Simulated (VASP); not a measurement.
# TaN (Fm-3m) in VASP: a series of runs

The runs below take TaN through single point, with r2SCAN.

All numbers are computed with VASP 6.6.1; they aren't measurements. Logs are shortened: lines on timing, memory, paths and dates and some standing lists are left out, and cuts for length are marked.

### Step 1. The cell of the first run

The structure is cubic, space group Fm-3m (No. 225). The conventional cell has a = 4.358 Å, b = 4.358 Å, c = 4.358 Å, α = 90.00°, β = 90.00°, γ = 90.00°. Within 2.9 Å of Ta (site symmetry m-3m) lie 6 N at 2.18 Å. Within 2.9 Å of N (site symmetry m-3m) lie 6 Ta at 2.18 Å.

### Step 2. Single point, r2SCAN

POSCAR reads:

```
TaN
1.0
    0.0000000000      2.1790000000      2.1790000000
    2.1790000000      0.0000000000      2.1790000000
    2.1790000000      2.1790000000      0.0000000000
Ta N
1 1
Direct
    0.5000000000      0.5000000000      0.5000000000
    0.0000000000      0.0000000000      0.0000000000
```

INCAR.step1 reads:

```
SYSTEM = TaN
PREC = Accurate
ENCUT = 660
ISMEAR = 1
SIGMA = 0.3
LREAL = .FALSE.
LASPH = .TRUE.
NELM = 120
NBANDS = 15
GGA = PE
ALGO = Normal
EDIFF = 1E-5
LWAVE = .TRUE.
LCHARG = .FALSE.
GGA_COMPAT = .FALSE.
```

INCAR.step2 reads:

```
SYSTEM = TaN
PREC = Accurate
ENCUT = 660
EDIFF = 1E-6
ISMEAR = 1
SIGMA = 0.3
LREAL = .FALSE.
LASPH = .TRUE.
NELM = 120
ALGO = Normal
ISIF = 2
LWAVE = .FALSE.
LCHARG = .FALSE.
METAGGA = R2SCAN
LMIXTAU = .TRUE.
NBANDS = 15
ISTART = 1
GGA_COMPAT = .FALSE.
```

KPOINTS reads:

```
regular mesh
0
G
  12 12 12
  0 0 0
```

Potentials or basis: VASP PAW PBE potentials, release 64 (Ta_pv, N).

Run with:

```console
$ cat potpaw_PBE.64/Ta_pv/POTCAR potpaw_PBE.64/N/POTCAR > POTCAR
$ cp INCAR.step1 INCAR
$ mpirun -np 1 vasp_std > vasp.out
$ cp INCAR.step2 INCAR
$ mpirun -np 1 vasp_std > vasp.out
```

OUTCAR:

```text
SYSTEM = TaN
   PREC = Accurate
   ENCUT = 660
   EDIFF = 1E-6
   ISMEAR = 1
   LREAL = .FALSE.
   LASPH = .TRUE.
   NELM = 120
   ISIF = 2
   METAGGA = R2SCAN
   ISTART = 1

 ion  position               nearest neighbor table
   1  0.500  0.500  0.500-   2 2.18   2 2.18   2 2.18   2 2.18   2 2.18   2 2.18
   2  0.000  0.000  0.000-   1 2.18   1 2.18   1 2.18   1 2.18   1 2.18   1 2.18

  LATTYP: Found a face centered cubic cell.
 ALAT       =     4.3580000000

  Lattice vectors:

 A1 = (   0.0000000000,   2.1790000000,   2.1790000000)
 A2 = (   2.1790000000,   0.0000000000,   2.1790000000)
 A3 = (   2.1790000000,   2.1790000000,   0.0000000000)

Analysis of symmetry for initial positions (statically):
=====================================================================
 Subroutine PRICEL returns:
 Original cell was already a primitive cell.

 Routine SETGRP: Setting up the symmetry group for a
 face centered cubic supercell.

 Subroutine GETGRP returns: Found 48 space group operations
 (whereof 48 operations were pure point group operations)
 out of a pool of 48 trial point group operations.

The static configuration has the point symmetry O_h .

Analysis of symmetry for dynamics (positions and initial velocities):
=====================================================================
 Subroutine PRICEL returns:
 Original cell was already a primitive cell.

 Routine SETGRP: Setting up the symmetry group for a
 face centered cubic supercell.

 Subroutine GETGRP returns: Found 48 space group operations
 (whereof 48 operations were pure point group operations)
 out of a pool of 48 trial point group operations.

The dynamic configuration has the point symmetry O_h .

 Subroutine INISYM returns: Found 48 space group operations
 (whereof 48 operations are pure point group operations),
 and found     1 'primitive' translations

----------------------------------------------------------------------------------------

                                     Primitive cell

  volume of cell :      20.6920

  direct lattice vectors                    reciprocal lattice vectors
     0.000000000  2.179000000  2.179000000    -0.229463056  0.229463056  0.229463056
     2.179000000  0.000000000  2.179000000     0.229463056 -0.229463056  0.229463056
     2.179000000  2.179000000  0.000000000     0.229463056  0.229463056 -0.229463056

  length of vectors
     3.081571352  3.081571352  3.081571352     0.397441672  0.397441672  0.397441672

  position of ions in fractional coordinates (direct lattice)
     0.500000000  0.500000000  0.500000000
     0.000000000  0.000000000  0.000000000

  ion indices of the primitive-cell ions
   primitive index   ion index
                 1           1
                 2           2

----------------------------------------------------------------------------------------

 KPOINTS: regular mesh

Automatic generation of k-mesh.
 Grid dimensions read from file:
 generate k-points for:   12   12   12

 Generating k-lattice:

  Cartesian coordinates                     Fractional coordinates (reciprocal lattice)
    -0.019121921  0.019121921  0.019121921     0.083333333  0.000000000  0.000000000
     0.019121921 -0.019121921  0.019121921     0.000000000  0.083333333  0.000000000
     0.019121921  0.019121921 -0.019121921     0.000000000  0.000000000  0.083333333

  Length of vectors
     0.033120139  0.033120139  0.033120139

  Shift w.r.t. Gamma in fractional coordinates (k-lattice)
     0.000000000  0.000000000  0.000000000

 Subroutine IBZKPT returns following result:
 ===========================================

 Found     72 irreducible k-points:

 Following reciprocal coordinates:
            Coordinates               Weight
  0.000000  0.000000  0.000000      1.000000
  0.083333  0.000000  0.000000      8.000000
  0.166667  0.000000  0.000000      8.000000
  0.250000  0.000000  0.000000      8.000000
  0.333333  0.000000  0.000000      8.000000
  0.416667  0.000000  0.000000      8.000000
[... 16 lines left out ...]
  0.500000  0.166667  0.000000     24.000000
 -0.416667  0.166667  0.000000     24.000000
 [... further k-points ...]
   k-points           NKPTS =     72   k-points in BZ     NKDIM =     72   number of bands    NBANDS=     15
   number of dos      NEDOS =    301   number of ions     NIONS =      2
   total plane-waves  NPLWV =  21952
   dimension x,y,z NGX =    28 NGY =   28 NGZ =   28
   dimension x,y,z NGXF=    56 NGYF=   56 NGZF=   56
   ions per type =               1   1
   NGX,Y,Z   is equivalent  to a cutoff of  15.11, 15.11, 15.11 a.u.
   NGXF,Y,Z  is equivalent  to a cutoff of  30.21, 30.21, 30.21 a.u.
 SYSTEM =  TaN
   PREC   = accura    normal or accurate (medium, high low for compatibility)
   ISTART =      1    job   : 0-new  1-cont  2-samecut
   ICHARG =      0    charge: 1-file 2-atom 10-const
   ISPIN  =      1    spin polarized calculation?
   LNONCOLLINEAR =      F non collinear calculations
   LSORBIT =      F    spin-orbit coupling
   LASPH  =      T    aspherical Exc in radial PAW
   ENCUT  =  660.0 eV  48.51 Ry    6.96 a.u.   6.46  6.46  6.46*2*pi/ulx,y,z
   NELM   =    120;   NELMIN=  2; NELMDL=  0     # of ELM steps
   EDIFF  = 0.1E-05   stopping-criterion for ELM
   LREAL  =      F    real-space projection
   EDIFFG = 0.1E-04   stopping-criterion for IOM
   NSW    =      0    number of steps for IOM
   IBRION =     -1    ionic relax: 0-MD 1-quasi-New 2-CG
   NFREE  =      0    steps in history (QN), initial steepest desc. (CG)
   ISIF   =      2    stress and relaxation
   ISYM   =      2    0-nonsym 1-usesym 2-fastsym
   POTIM  = 0.5000    time-step for ionic-motion
   TEBEG  =    0.0;   TEEND  =   0.0 temperature during run
   PSTRESS=    0.0 pullay stress
   NELECT =      16.0000    total number of electrons
   NUPDOWN=      -1.0000    fix difference up-down
   EMIN   =  10.00;   EMAX   =-10.00  energy-range for DOS
   EFERMI =   0.00;   METHOD = LEGACY
   ISMEAR =     1;   SIGMA  =   0.30  broadening in eV -4-tet -1-fermi 0-gaus
   EFERMI_NEDOS =   21; number of points for ismear=-14 and -15
   IALGO  =     38    algorithm
   IMIX   =      4    mixing-type and parameters
     AMIX     =   0.40;   BMIX     =  1.00
     AMIX_MAG =   1.60;   BMIX_MAG =  1.00
  volume/ion in A,a.u.               =      10.35        69.82
  Fermi-wavevector in a.u.,A,eV,Ry     =   1.502615  2.839530 30.719922  2.257851
  Thomas-Fermi vector in A             =   2.613832
   LORBIT       =      0    0 simple, 1 ext, 2 COOP (PROOUT), +10 PAW based schemes
   METAGGA = R2SCAN    functional components
   LHFCALC =     F    Hartree Fock is set to
   AEXX    =    0.0000 exact exchange contribution
   IVDW    =     0    specifies the selected vdW correction
   LEPSILON=     F    determine dielectric tensor
   LRPA    =     F    only Hartree local field effects (RPA)
 non-spin polarized calculation
 Methfessel and Paxton  Order N= 1 SIGMA  =   0.30
  energy-cutoff  :      660.00
  volume of cell :       20.69
 maximum number of plane-waves:       821
 NGX is ok and might be reduce to    28

 number of electron      16.0000001 magnetization

 Free energy of the ion-electron system (eV)
  ---------------------------------------------------
  ext. energy  EPLUGINS =         0.00000000
  ---------------------------------------------------
  free energy    TOTEN  =       -59.59981165 eV

  energy without entropy =      -59.59298155  energy(sigma->0) =      -59.59753495

 E-fermi :   9.8956     XC(G=0): -14.6309

 val. band max:        9.8916745921   @ k =  -0.2500   0.4167   0.1667
 cond. band min:       9.9298128925   @ k =   0.2500   0.0833   0.0000
 fundamental gap:      0.0381383004
 Fermi energy:         9.8955781591

 k-point     1 :       0.0000    0.0000    0.0000
  band No.  band energies     occupation
      1     -27.1690      2.00000
      2     -27.1690      2.00000
      3     -27.1690      2.00000
      4     -10.3255      2.00000
      5       5.6926      2.00000
      6       5.6926      2.00000
      7       5.6927      2.00000
      8       7.6814      2.00000
      9       7.6814      2.00000
     10       7.6814      2.00000
     11      10.0610      0.20604
     12      10.0610      0.20603
     13      11.9487     -0.00000
     14      19.5536      0.00000
     15      19.9200      0.00000

 k-point     2 :       0.0833    0.0000    0.0000
  band No.  band energies     occupation
      1     -27.2401      2.00000
      2     -27.1750      2.00000
      3     -27.1750      2.00000
      4     -10.1458      2.00000
      5       4.8498      2.00000
      6       5.1175      2.00000
      7       5.1175      2.00000
      8       7.9569      2.00000
      9       7.9569      2.00000
     10       8.0363      2.00000
     11      10.7581     -0.00037
     12      10.7581     -0.00037
     13      12.4597     -0.00000
     14      19.5535      0.00000
     15      20.4644      0.00000

 k-point     3 :       0.1667    0.0000    0.0000
  band No.  band energies     occupation
      1     -27.4298      2.00000
      2     -27.1915      2.00000
      3     -27.1915      2.00000
      4      -9.6435      2.00000
      5       3.2928      2.00000
      6       4.0699      2.00000
      7       4.0699      2.00000
      8       8.5262      2.00000
      9       8.5930      2.00000
     10       8.5930      2.00000
     11      12.3214     -0.00000
     12      12.3215     -0.00000
     13      13.6508     -0.00000
     14      19.5535      0.00000
     15      21.8524      0.00000
[... 343 lines left out ...]
 k-point    23 :       0.5000    0.1667    0.0000
  band No.  band energies     occupation
      1     -28.0324      2.00000
      2     -27.3989      2.00000
      3     -27.3166      2.00000
      4      -7.7002      2.00000
      5      -0.1616      2.00000
      6       2.0549      2.00000
      7       2.3362      2.00000
      8       9.3265      2.02199
      9      12.2837     -0.00000
     10      12.2955     -0.00000
     11      15.6003     -0.00000
     12      16.4542      0.00000
     13      18.3696      0.00000
     14      19.5474      0.00000
     15      21.3313      0.00000

 k-point    24 :      -0.4167    0.1667    0.0000
  band No.  band energies     occupation
      1     -28.0430      2.00000
      2     -27.4316      2.00000
      3     -27.2933      2.00000
      4      -7.5719      2.00000
      5      -0.3619      2.00000
      6       2.0333      2.00000
      7       2.1552      2.00000
      8      10.6188     -0.00342
      9      11.5765     -0.00000
     10      11.6973     -0.00000
     11      15.4897     -0.00000
     12      17.7571      0.00000
     13      17.8851      0.00000
     14      19.5487      0.00000
     15      21.6771      0.00000

 [... further k-points ...]

------------------------ aborting loop because EDIFF is reached ----------------------------------------

  FORCE on cell =-STRESS in cart. coord.  units (eV):
  Direction    XX          YY          ZZ          XY          YZ          ZX
  --------------------------------------------------------------------------------------
  -------------------------------------------------------------------------------------
  Total        1.5519447      1.5519447      1.5519447      0.0000000     -0.0000000     -0.0000000
  in kB      120.1669753    120.1669753    120.1669753      0.0000000     -0.0000000     -0.0000000
  external PRESSURE =     120.1669753 kB  Pullay stress =       0.0000000 kB

 VOLUME and BASIS-vectors are now :
 -----------------------------------------------------------------------------
  energy-cutoff  :      660.00
  volume of cell :       20.69
      direct lattice vectors                 reciprocal lattice vectors
     0.000000000  2.179000000  2.179000000    -0.229463056  0.229463056  0.229463056
     2.179000000  0.000000000  2.179000000     0.229463056 -0.229463056  0.229463056
     2.179000000  2.179000000  0.000000000     0.229463056  0.229463056 -0.229463056

 POSITION                                       TOTAL-FORCE (eV/Angst)
 -----------------------------------------------------------------------------------
      2.17900      2.17900      2.17900        -0.000000     -0.000000     -0.000000
      0.00000      0.00000      0.00000         0.000000      0.000000      0.000000
 -----------------------------------------------------------------------------------
    total drift:                                0.000000      0.000000      0.000000

  FREE ENERGIE OF THE ION-ELECTRON SYSTEM (eV)
  ---------------------------------------------------
  free  energy   TOTEN  =       -59.5998116523 eV

  energy  without entropy=      -59.5929815547  energy(sigma->0) =      -59.59753495
```

Wall time 1.7 min (1 thread of Intel Xeon 8481C, shared host); peak memory 0.19 GiB.

What came out:

```yaml
Free_energy: -59.5998 eV
Pressure: 12.0 GPa
Band_gap_on_the_k_mesh: zero (bands 8 and 9 overlap by 4.26 eV)
```

Caveat: the cell stands under pressure; the PAW data sets were made with another functional, which shifts forces and pressure a little; spin-orbit coupling is left out, which moves the levels of the heavy elements.

### Step 3. Single point, r2SCAN

POSCAR is that of step 2.

INCAR.step1 reads:

```
PREC = Accurate
ENCUT = 660
ISMEAR = 1
SIGMA = 0.2
LREAL = F
LASPH = T
NELM = 120
NBANDS = 15
GGA = PE
ALGO = Normal
EDIFF = 1E-5
LWAVE = T
LCHARG = F
GGA_COMPAT = F
```

INCAR.step2 reads:

```
PREC = Accurate
ENCUT = 660
EDIFF = 1E-6
ISMEAR = 1
SIGMA = 0.2
LREAL = F
LASPH = T
NELM = 120
ALGO = Normal
ISIF = 2
LWAVE = F
LCHARG = T
METAGGA = R2SCAN
LMIXTAU = T
LELF = T
LVHAR = T
NBANDS = 15
ISTART = 1
GGA_COMPAT = F
```

KPOINTS reads:

```
Automatic mesh
0
Gamma
  12 12 12
```

Potentials or basis: VASP PAW PBE potentials, release 64 (Ta_pv, N).

Run with:

```console
$ cat potpaw_PBE.64/Ta_pv/POTCAR potpaw_PBE.64/N/POTCAR > POTCAR
$ cp INCAR.step1 INCAR
$ mpirun -np 1 vasp_std > vasp.out
$ cp INCAR.step2 INCAR
$ mpirun -np 1 vasp_std > vasp.out
```

Wall time 69 s (1 thread of Intel Xeon 8481C, shared host); peak memory 0.19 GiB.

It converged, with:

| Property | Result |
| --- | --- |
| Free energy | -59.5979 eV |
| Pressure | 12.0 GPa |
| Band gap on the k mesh | zero (bands 8 and 9 overlap by 4.26 eV) |

Levels at points of the mesh, in eV from the Fermi level:
| k point | band 6 | band 7 | band 8 | band 9 | band 10 | band 11 |
| --- | --- | --- | --- | --- | --- | --- |
| (0.00, 0.00, 0.00) | -4.20 | -4.20 | -2.21 | -2.21 | -2.21 | 0.17 |
| (0.50, 0.00, 0.00) | -8.17 | -8.17 | 2.05 | 2.05 | 2.20 | 4.22 |
| (0.50, 0.50, 0.00) | -5.78 | -5.04 | -5.04 | 2.34 | 3.75 | 3.75 |

Caveat: the cell stands under pressure; the PAW data sets were made with another functional, which shifts forces and pressure a little; spin-orbit coupling is left out, which moves the levels of the heavy elements.

The gap in the log of VASP goes by the Fermi energy; the results here count the filled bands.